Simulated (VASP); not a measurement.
# GaSi62 (a cell with a defect) in VASP: notebook, part 2 of 2

VASP 6.6.1. The steps go on from the part before.

## (3) Relaxation of the atoms, LDA, collinear spin

The input, INCAR:

```
  PREC = Accurate
  ENCUT = 520
  EDIFF = 1E-6
  ISMEAR = 0
  SIGMA = 0.02
  LREAL = Auto
  LASPH = True
  NELM = 150
  ALGO = Normal
  ISIF = 2
  LWAVE = False
  LCHARG = False
  ISPIN = 2
  MAGMOM = 0 0 0 0 0 0 0 0 0 0 0 0 0 0 0 0 0 0 0 0 0 0 0 0 0 0 0 0 0 0 0 0 0 0 0 0 0 0 0 0 0 0 0 0 0 0 0 0 0 0 0 0 0 0 0 0 0 0 0 0 0 0 1
  LORBIT = 11
  IBRION = 2
  NSW = 80
  EDIFFG = -0.03
  NELECT = 259.0
  LUSENCCL = False
```

The input, KPOINTS:

```
regular mesh
0
Gamma
  1 1 1
```

The input, POSCAR:

```
GaSi62
1.0
   10.8600000000      0.0000000000      0.0000000000
    0.0000000000     10.8600000000      0.0000000000
    0.0000000000      0.0000000000     10.8600000000
Si Ga
62 1
Direct
    0.5000000000      0.0000000000      0.0000000000
    0.8750000000      0.3750000000      0.1250000000
    0.7500000000      0.0000000000      0.2500000000
    0.8750000000      0.1250000000      0.3750000000
    0.0000000000      0.0000000000      0.0000000000
    0.1250000000      0.1250000000      0.1250000000
    0.2500000000      0.2500000000      0.0000000000
    0.3750000000      0.3750000000      0.1250000000
    0.5000000000      0.5000000000      0.0000000000
    0.6250000000      0.6250000000      0.1250000000
    0.7500000000      0.7500000000      0.0000000000
    0.8750000000      0.8750000000      0.1250000000
    0.2500000000      0.0000000000      0.2500000000
    0.3750000000      0.1250000000      0.3750000000
    0.5000000000      0.2500000000      0.2500000000
    0.6250000000      0.3750000000      0.3750000000
    0.7500000000      0.5000000000      0.2500000000
    0.8750000000      0.6250000000      0.3750000000
    0.5000000000      0.0000000000      0.5000000000
    0.6250000000      0.1250000000      0.6250000000
    0.7500000000      0.2500000000      0.5000000000
    0.8750000000      0.3750000000      0.6250000000
    0.7500000000      0.0000000000      0.7500000000
    0.8750000000      0.1250000000      0.8750000000
    0.0000000000      0.5000000000      0.0000000000
    0.1250000000      0.6250000000      0.1250000000
    0.2500000000      0.7500000000      0.0000000000
    0.3750000000      0.8750000000      0.1250000000
    0.0000000000      0.2500000000      0.2500000000
    0.1250000000      0.3750000000      0.3750000000
    0.2500000000      0.5000000000      0.2500000000
    0.3750000000      0.6250000000      0.3750000000
    0.5000000000      0.7500000000      0.2500000000
    0.6250000000      0.8750000000      0.3750000000
    0.0000000000      0.0000000000      0.5000000000
    0.1250000000      0.1250000000      0.6250000000
    0.2500000000      0.2500000000      0.5000000000
    0.3750000000      0.3750000000      0.6250000000
    0.5000000000      0.5000000000      0.5000000000
    0.6250000000      0.6250000000      0.6250000000
    0.7500000000      0.7500000000      0.5000000000
    0.8750000000      0.8750000000      0.6250000000
    0.2500000000      0.0000000000      0.7500000000
    0.3750000000      0.1250000000      0.8750000000
    0.5000000000      0.2500000000      0.7500000000
    0.6250000000      0.3750000000      0.8750000000
    0.7500000000      0.5000000000      0.7500000000
    0.8750000000      0.6250000000      0.8750000000
    0.0000000000      0.7500000000      0.2500000000
    0.1250000000      0.8750000000      0.3750000000
    0.0000000000      0.5000000000      0.5000000000
    0.1250000000      0.6250000000      0.6250000000
    0.2500000000      0.7500000000      0.5000000000
    0.3750000000      0.8750000000      0.6250000000
    0.0000000000      0.2500000000      0.7500000000
    0.1250000000      0.3750000000      0.8750000000
    0.2500000000      0.5000000000      0.7500000000
    0.3750000000      0.6250000000      0.8750000000
    0.5000000000      0.7500000000      0.7500000000
    0.6250000000      0.8750000000      0.8750000000
    0.0000000000      0.7500000000      0.7500000000
    0.1250000000      0.8750000000      0.8750000000
    0.7500000000      0.2500000000      0.0000000000
```

Potentials or basis: VASP PAW LDA potentials, release 64 (Si, Ga_d).

Launch:

```console
$ cat potpaw_LDA.64/Si/POTCAR potpaw_LDA.64/Ga_d/POTCAR > POTCAR
$ mpirun -np 1 vasp_gam > vasp.out
```

It took 14 min on 1 × NVIDIA H100 80GB with 1 thread of AMD EPYC 7R13 (Zen 3), shared host; peak memory 1.9 GiB.

The run converged. Its results:

* Free energy: -375.2955 eV
* Energy gained by relaxing: 2.5 meV/atom
* Ionic steps: 14
* Largest force after relaxing: 0.020 eV/Å
* Net moment: 0.87 μB per cell
* Valence electrons inside the program's atomic spheres: Si 1.64, 1.71, 1.69, 1.70 (each value once); Ga 11.70

Forces in eV/Å, atoms in the order of the input:
```
Si  -0.006 -0.006 -0.002
Si   0.010  0.010  0.005
Si   0.002 -0.006  0.006
Si  -0.006 -0.006 -0.001
Si  -0.013  0.001  0.000
Si   0.008 -0.004  0.004
Si   0.009 -0.003  0.003
Si   0.001 -0.006  0.006
Si   0.001 -0.013  0.000
Si  -0.004  0.008  0.004
Si  -0.003  0.009  0.003
Si  -0.006  0.001  0.006
Si   0.000  0.002 -0.002
Si   0.001 -0.001 -0.001
Si  -0.006  0.002  0.006
Si  -0.006 -0.006 -0.001
Si   0.000 -0.013 -0.001
Si   0.003  0.000  0.000
Si   0.002  0.002  0.000
Si  -0.004 -0.004 -0.008
Si  -0.003 -0.003 -0.009
Si   0.005  0.005 -0.018
Si   0.000  0.001  0.013
Si   0.010 -0.005 -0.010
Si   0.006  0.006 -0.001
Si   0.004  0.004  0.009
Si   0.001  0.001  0.000
Si   0.001  0.001  0.001
Si  -0.013  0.000 -0.001
Si   0.000  0.003  0.000
Si  -0.004 -0.007 -0.008
Si  -0.001 -0.012  0.001
Si   0.002  0.000 -0.002
Si  -0.001  0.001 -0.001
Si  -0.007  0.008  0.004
Si   0.004 -0.009 -0.004
Si   0.001  0.000 -0.001
Si   0.000  0.003  0.000
Si   0.008 -0.007  0.004
Si  -0.009  0.004 -0.004
Si   0.000  0.001 -0.001
Si   0.003  0.000  0.000
Si  -0.004  0.008  0.007
Si   0.001 -0.006  0.006
Si   0.001  0.000  0.013
Si  -0.005  0.010 -0.010
Si   0.001  0.006 -0.006
Si   0.005  0.018 -0.005
Si  -0.007 -0.004 -0.008
Si  -0.012 -0.001  0.001
Si  -0.008 -0.008 -0.014
Si  -0.006 -0.006  0.006
Si  -0.002 -0.002  0.002
Si  -0.001 -0.001  0.012
Si   0.006  0.001 -0.006
Si   0.018  0.005 -0.005
Si   0.014 -0.008  0.008
Si   0.000  0.000 -0.003
Si   0.008 -0.004  0.007
Si  -0.006  0.001  0.006
Si  -0.008  0.014  0.008
Si   0.000  0.000 -0.003
Ga   0.009  0.009 -0.009
```

Step by step:
```csv
step,energy change (eV),largest force (eV/Å),pressure (GPa)
1,0.0000,0.7239,-3.43
2,-0.1103,0.1769,-3.44
3,-0.1120,0.1680,-3.43
4,-0.1279,0.1876,-3.43
5,-0.1319,0.2024,-3.43
6,-0.1408,0.1800,-3.42
7,-0.1453,0.1499,-3.41
8,-0.1522,0.1184,-3.40
9,-0.1532,0.1003,-3.39
10,-0.1558,0.0791,-3.39
11,-0.1569,0.0635,-3.38
12,-0.1590,0.0383,-3.37
13,-0.1594,0.0412,-3.36
14,-0.1604,0.0197,-3.36
```

Final structure:
```cif
data_structure
_symmetry_space_group_name_H-M 'P 1'
_symmetry_Int_Tables_number 1
_cell_length_a 10.8600
_cell_length_b 10.8600
_cell_length_c 10.8600
_cell_angle_alpha 90.000
_cell_angle_beta 90.000
_cell_angle_gamma 90.000
_cell_volume 1280.82
loop_
_atom_site_label
_atom_site_type_symbol
_atom_site_fract_x
_atom_site_fract_y
_atom_site_fract_z
_atom_site_occupancy
Si1 Si 0.50033 0.00033 0.99958 1
Si2 Si 0.87616 0.37616 0.13275 1
Si3 Si 0.75042 0.00033 0.24967 1
Si4 Si 0.87383 0.12597 0.37424 1
Si5 Si 0.00227 0.99842 0.99968 1
Si6 Si 0.12482 0.12472 0.12528 1
Si7 Si 0.24982 0.25089 0.99911 1
Si8 Si 0.37576 0.37383 0.12403 1
Si9 Si 0.49842 0.50227 0.99968 1
Si10 Si 0.62472 0.62482 0.12528 1
Si11 Si 0.75089 0.74982 0.99911 1
Si12 Si 0.87383 0.87576 0.12403 1
Si13 Si 0.25042 0.00067 0.24933 1
Si14 Si 0.37686 0.12455 0.37314 1
Si15 Si 0.50033 0.25042 0.24967 1
Si16 Si 0.62597 0.37383 0.37424 1
Si17 Si 0.75032 0.50227 0.25158 1
Si18 Si 0.87460 0.62528 0.37692 1
Si19 Si 0.50067 0.00067 0.49958 1
Si20 Si 0.62472 0.12472 0.62518 1
Si21 Si 0.75089 0.25089 0.50018 1
Si22 Si 0.87420 0.37420 0.62716 1
Si23 Si 0.75032 0.99842 0.74773 1
Si24 Si 0.87616 0.11725 0.87384 1
Si25 Si 0.99882 0.49882 0.00135 1
Si26 Si 0.12533 0.62533 0.12484 1
Si27 Si 0.25082 0.75082 0.99978 1
Si28 Si 0.37686 0.87686 0.12545 1
Si29 Si 0.00227 0.25032 0.25158 1
Si30 Si 0.12528 0.37460 0.37692 1
Si31 Si 0.25046 0.49962 0.25160 1
Si32 Si 0.37513 0.62509 0.37487 1
Si33 Si 0.50067 0.75042 0.24933 1
Si34 Si 0.62455 0.87686 0.37314 1
Si35 Si 0.99962 0.99840 0.49954 1
Si36 Si 0.12533 0.12516 0.62467 1
Si37 Si 0.25082 0.25022 0.49918 1
Si38 Si 0.37308 0.37460 0.62472 1
Si39 Si 0.49840 0.49962 0.49954 1
Si40 Si 0.62516 0.62533 0.62467 1
Si41 Si 0.75022 0.75082 0.49918 1
Si42 Si 0.87460 0.87308 0.62472 1
Si43 Si 0.25046 0.99840 0.75038 1
Si44 Si 0.37576 0.12597 0.87617 1
Si45 Si 0.49842 0.25032 0.74773 1
Si46 Si 0.61725 0.37616 0.87384 1
Si47 Si 0.74865 0.49882 0.75118 1
Si48 Si 0.87420 0.62284 0.87580 1
Si49 Si 0.99962 0.75046 0.25160 1
Si50 Si 0.12509 0.87513 0.37487 1
Si51 Si 0.99968 0.49968 0.50131 1
Si52 Si 0.12485 0.62485 0.62515 1
Si53 Si 0.25036 0.75036 0.49964 1
Si54 Si 0.37513 0.87513 0.62491 1
Si55 Si 0.99882 0.24865 0.75118 1
Si56 Si 0.12284 0.37420 0.87580 1
Si57 Si 0.24869 0.49968 0.75032 1
Si58 Si 0.37308 0.62528 0.87540 1
Si59 Si 0.49840 0.75046 0.75038 1
Si60 Si 0.62597 0.87576 0.87617 1
Si61 Si 0.99968 0.74869 0.75032 1
Si62 Si 0.12528 0.87308 0.87540 1
Ga1 Ga 0.75860 0.25860 0.99140 1
```

Levels at points of the mesh, in eV from the Fermi level:
Spin up:
```csv
k point,band 127,band 128,band 129,band 130,band 131,band 132,band 133,band 134
"(0.00, 0.00, 0.00)",-0.74,-0.14,-0.14,-0.02,0.76,0.76,0.81,0.84
```
Spin down:
```tsv
k point	band 125	band 126	band 127	band 128	band 129	band 130	band 131	band 132	band 133	band 134
(0.00, 0.00, 0.00)	-1.02	-0.73	-0.73	-0.13	-0.13	0.02	0.77	0.77	0.82	0.85
```

Caveat: the k points lie up to 0.58 Å⁻¹ apart; the cell carries a net charge on a neutralising background, which shifts energy and pressure; the cell is charged against a uniform background, so pressure and absolute levels hang on convention.

## (4) Single point, LDA, collinear spin

The input, INCAR:

```
SYSTEM = GaSi62
PREC = Accurate
ENCUT = 520
EDIFF = 1E-6
ISMEAR = 0
SIGMA = 0.02
LREAL = Auto
LASPH = .True.
NELM = 150
ALGO = Normal
ISIF = 2
LWAVE = .False.
LCHARG = .False.
ISPIN = 2
MAGMOM = 0 0 0 0 0 0 0 0 0 0 0 0 0 0 0 0 0 0 0 0 0 0 0 0 0 0 0 0 0 0 0 0 0 0 0 0 0 0 0 0 0 0 0 0 0 0 0 0 0 0 0 0 0 0 0 0 0 0 0 0 0 0 1
LORBIT = 11
NBANDS = 172
NELECT = 259.0
```

The input, KPOINTS:

```
Automatic mesh
0
Gamma
  1 1 1
  0 0 0
```

The input, POSCAR:

```
GaSi62
1.0
   10.8600000000      0.0000000000      0.0000000000
    0.0000000000     10.8600000000      0.0000000000
    0.0000000000      0.0000000000     10.8600000000
Si Ga
62 1
Direct
    0.4998804279     -0.0001195721     -0.0000884063
    0.8768949481      0.3768949481      0.1324343513
    0.7500884063     -0.0001195721      0.2501195721
    0.8734248741      0.1258723010      0.3741827601
    0.0019063885     -0.0014806397     -0.0002338929
    0.1246236418      0.1244853181      0.1255146819
    0.2497732294      0.2506242610     -0.0006242610
    0.3758172399      0.3734248741      0.1241276990
    0.4985193603      0.5019063885     -0.0002338929
    0.6244853181      0.6246236418      0.1255146819
    0.7506242610      0.7497732294     -0.0006242610
    0.8734248741      0.8758172399      0.1241276990
    0.2500720861      0.0003787222      0.2496212778
    0.3766119240      0.1241756927      0.3733880760
    0.4998804279      0.2500884063      0.2501195721
    0.6258723010      0.3734248741      0.3741827601
    0.7502338929      0.5019063885      0.2514806397
    0.8744188193      0.6252125496      0.3766845504
    0.5003787222      0.0003787222      0.4999279139
    0.6244853181      0.1244853181      0.6253763582
    0.7506242610      0.2506242610      0.5002267706
    0.8742744668      0.3742744668      0.6266103405
    0.7502338929     -0.0014806397      0.7480936115
    0.8768949481      0.1175656487      0.8731050519
   -0.0005207796      0.4994792204      0.0009569661
    0.1256623135      0.6256623135      0.1248925524
    0.2509304929      0.7509304929     -0.0003223592
    0.3766119240      0.8766119240      0.1258243073
    0.0019063885      0.2502338929      0.2514806397
    0.1252125496      0.3744188193      0.3766845504
    0.2504364848      0.4993928268      0.2514284412
    0.3748511507      0.6246422301      0.3751488493
    0.5003787222      0.7500720861      0.2496212778
    0.6241756927      0.8766119240      0.3733880760
   -0.0006071732     -0.0014284412      0.4995635152
    0.1256623135      0.1251074476      0.6243376865
    0.2509304929      0.2503223592      0.4990695071
    0.3733154496      0.3744188193      0.6247874504
    0.4985715588      0.4993928268      0.4995635152
    0.6251074476      0.6256623135      0.6243376865
    0.7503223592      0.7509304929      0.4990695071
    0.8744188193      0.8733154496      0.6247874504
    0.2504364848     -0.0014284412      0.7506071732
    0.3758172399      0.1258723010      0.8765751259
    0.4985193603      0.2502338929      0.7480936115
    0.6175656487      0.3768949481      0.8731050519
    0.7490430339      0.4994792204      0.7505207796
    0.8742744668      0.6233896595      0.8757255332
   -0.0006071732      0.7504364848      0.2514284412
    0.1246422301      0.8748511507      0.3751488493
   -0.0003466475      0.4996533525      0.5008576948
    0.1245057076      0.6245057076      0.6254942924
    0.2500223195      0.7500223195      0.4999776805
    0.3748511507      0.8748511507      0.6253577699
   -0.0005207796      0.2490430339      0.7505207796
    0.1233896595      0.3742744668      0.8757255332
    0.2491423052      0.4996533525      0.7503466475
    0.3733154496      0.6252125496      0.8755811807
    0.4985715588      0.7504364848      0.7506071732
    0.6258723010      0.8758172399      0.8765751259
   -0.0003466475      0.7491423052      0.7503466475
    0.1252125496      0.8733154496      0.8755811807
    0.7608295448      0.2608295448     -0.0108295448
```

Launch:

```console
$ cat potpaw_LDA.64/Si/POTCAR potpaw_LDA.64/Ga_d/POTCAR > POTCAR
$ mpirun -np 1 vasp_gam > vasp.out
```

Run time: 15 min. Hardware: 1 thread of Intel Xeon 8481C, shared host; peak memory 0.88 GiB.

The run converged. Its results:

```
Free energy                                           : -375.2967 eV
Largest force                                         : 0.016 eV/Å
Net moment                                            : 0.87 μB per cell
Valence electrons inside the program's atomic spheres : Si 1.64, 1.71, 1.69, 1.70 (each value once); Ga 11.71
```

Forces on the atoms (eV/Å):
```
Si  -0.002 -0.002  0.001
Si   0.004  0.004  0.001
Si  -0.001 -0.002  0.002
Si   0.002  0.000 -0.001
Si   0.000 -0.001  0.003
Si   0.001  0.000  0.000
Si  -0.003 -0.001  0.001
Si   0.001  0.002  0.000
Si  -0.001  0.000  0.003
Si   0.000  0.001  0.000
Si  -0.001 -0.003  0.001
Si   0.002  0.001  0.000
Si   0.000  0.000  0.000
Si  -0.001 -0.003  0.001
Si  -0.002 -0.001  0.002
Si   0.000  0.002 -0.001
Si  -0.003  0.000  0.001
Si   0.002 -0.001  0.000
Si   0.000  0.000  0.000
Si   0.000  0.000 -0.001
Si  -0.001 -0.001  0.003
Si   0.000  0.000 -0.001
Si  -0.003 -0.001  0.000
Si   0.004 -0.001 -0.004
Si   0.000  0.000  0.002
Si   0.000  0.000  0.000
Si   0.002  0.002  0.003
Si  -0.001 -0.001  0.003
Si   0.000 -0.003  0.001
Si  -0.001  0.002  0.000
Si   0.000  0.000 -0.004
Si   0.002  0.004 -0.002
Si   0.000  0.000  0.000
Si  -0.003 -0.001  0.001
Si   0.000  0.004  0.000
Si   0.000  0.000  0.000
Si   0.002 -0.003 -0.002
Si   0.000  0.002  0.001
Si   0.004  0.000  0.000
Si   0.000  0.000  0.000
Si  -0.003  0.002 -0.002
Si   0.002  0.000  0.001
Si   0.000  0.004  0.000
Si   0.001  0.000 -0.002
Si  -0.001 -0.003  0.000
Si  -0.001  0.004 -0.004
Si  -0.002  0.000  0.000
Si   0.000  0.001  0.000
Si   0.000  0.000 -0.004
Si   0.004  0.002 -0.002
Si  -0.001 -0.001  0.001
Si   0.002  0.002 -0.002
Si   0.002  0.002 -0.002
Si   0.002  0.002 -0.004
Si   0.000 -0.002  0.000
Si   0.001  0.000  0.000
Si  -0.001 -0.001  0.001
Si   0.000 -0.001 -0.002
Si   0.004  0.000  0.000
Si   0.000  0.001 -0.002
Si  -0.001 -0.001  0.001
Si  -0.001  0.000 -0.002
Ga  -0.009 -0.009  0.009
```

Levels at points of the mesh, in eV from the Fermi level:
Spin up:
```csv
k point,band 128,band 129,band 130,band 131,band 132,band 133
"(0.00, 0.00, 0.00)",-0.14,-0.14,-0.02,0.76,0.76,0.81
```
Spin down:
```csv
k point,band 126,band 127,band 128,band 129,band 130,band 131,band 132,band 133
"(0.00, 0.00, 0.00)",-0.73,-0.73,-0.13,-0.13,0.02,0.77,0.77,0.82
```

Caveat: the k points lie up to 0.58 Å⁻¹ apart; the cell carries a net charge on a neutralising background, which shifts energy and pressure; the cell is charged against a uniform background, so pressure and absolute levels hang on convention.
